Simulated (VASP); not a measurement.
Here is a VASP 6.6.1 calculation.

POSCAR

```
Hf8CuO16
1.0
    0.0000000000      5.0697034800      5.1017273300
    5.2943205200      0.0000000000      5.1017273300
    5.2943205200      5.0697034800      0.0000000000
Hf O Cu
8 16 1
Direct
    0.2792927600      0.0137871200      0.0150509900
    0.7609164600      0.5357615700      0.5005345700
    0.3172356700      0.4914260700      0.9506289700
    0.7701373000      0.9769201500      0.4850659700
    0.2487680500      0.0500774100      0.4964480700
    0.7569080900      0.5706809000     -0.0600980400
    0.2842653600      0.5235831800      0.4392582200
    0.7996177300      1.0139837500      0.9446275100
    0.0936332000      0.3529904700     -0.0396637600
    0.5189649100      0.7964591000      0.6006722300
    0.4474651300      0.4540641800      0.6423783100
    0.8739855100      0.8903619900      0.2229046300
    0.1178040900      0.4160386500      0.3250884700
    0.6189887100      0.9225966800      0.8344405200
    0.3834213000      0.6525873700      0.0848871000
    0.8757284300      0.1638891000      0.5754217400
    0.1900957200      0.8760142100      0.3631937800
    0.6841348900      0.3732842300      0.8740227400
    0.4365154700      0.1264521800      0.1101290500
    0.9414224000      0.6175359300      0.6063839800
    0.1288166500      0.1011978700      0.7891608300
    0.6969092800      0.6335409200      0.2152441800
    0.0622703000      0.7614791700      0.8381222300
    0.4842458300      0.2143390300      0.4214352900
    0.9123106400      0.2994099900      0.2600976700
```

File INCAR.step1:

```
SYSTEM = Hf8CuO16
PREC = Accurate
ENCUT = 580
EDIFF = 1E-5
ISMEAR = -1
SIGMA = 0.01
LREAL = .False.
LASPH = .True.
NELM = 200
ALGO = Normal
ISIF = 2
LWAVE = .True.
ISPIN = 2
MAGMOM = 0.01 0 0 0.06 0 0.05 0.01 0.01 0.08 0.01 0 0.01 0 0.01 0 0.03 0 0 0 0.01 0.01 0.01 0 0.02 0.12
LORBIT = 11
NUPDOWN = 1.0
LMAXMIX = 4
GGA = PE
NBANDS = 116
GGA_COMPAT = .False.
```

INCAR.step2

```
SYSTEM = Hf8CuO16
PREC = Accurate
ENCUT = 580
EDIFF = 1E-6
ISMEAR = -1
SIGMA = 0.01
LREAL = .False.
LASPH = .True.
NELM = 200
ALGO = Normal
ISIF = 2
LWAVE = .False.
LCHARG = .True.
ISPIN = 2
MAGMOM = 0.01 0 0 0.06 0 0.05 0.01 0.01 0.08 0.01 0 0.01 0 0.01 0 0.03 0 0 0 0.01 0.01 0.01 0 0.02 0.12
LORBIT = 11
NUPDOWN = 1.0
LMAXMIX = 4
METAGGA = R2SCAN
LHFCALC = .True.
AEXX = 0.1
LMIXTAU = .True.
PRECFOCK = Fast
LELF = .True.
LVHAR = .True.
ISTART = 1
NBANDS = 116
GGA_COMPAT = .False.
```

KPOINTS

```
Automatic mesh
0
Gamma
  1 1 1
  0 0 0
```

Potentials or basis: VASP PAW PBE potentials, release 64 (Hf_pv, O, Cu).

Command:

```console
$ cat potpaw_PBE.64/Hf_pv/POTCAR potpaw_PBE.64/O/POTCAR potpaw_PBE.64/Cu/POTCAR > POTCAR
$ cp INCAR.step1 INCAR
$ mpirun -np 1 vasp_gam > vasp.out
$ cp INCAR.step2 INCAR
$ mpirun -np 1 vasp_gam > vasp.out
```

(1) What does it give for the largest force?

(2) What does it give for the pressure?

## Answers

(1) 0.267 eV/Å.

(2) -4.0 GPa.

Caveat: the k points lie up to 1.06 Å⁻¹ apart, too coarse for converged energies, forces and pressures; the PAW data sets were made with another functional, which shifts forces and pressure a little; the total moment is fixed, so each spin has its own Fermi level and the state may be an excited one.

Cost: the r2SCANh single point behind this (25 atoms in its input) needed 18 min of wall time on one MPI rank of AMD EPYC 7R43 (Zen 3). The host was shared with other jobs.
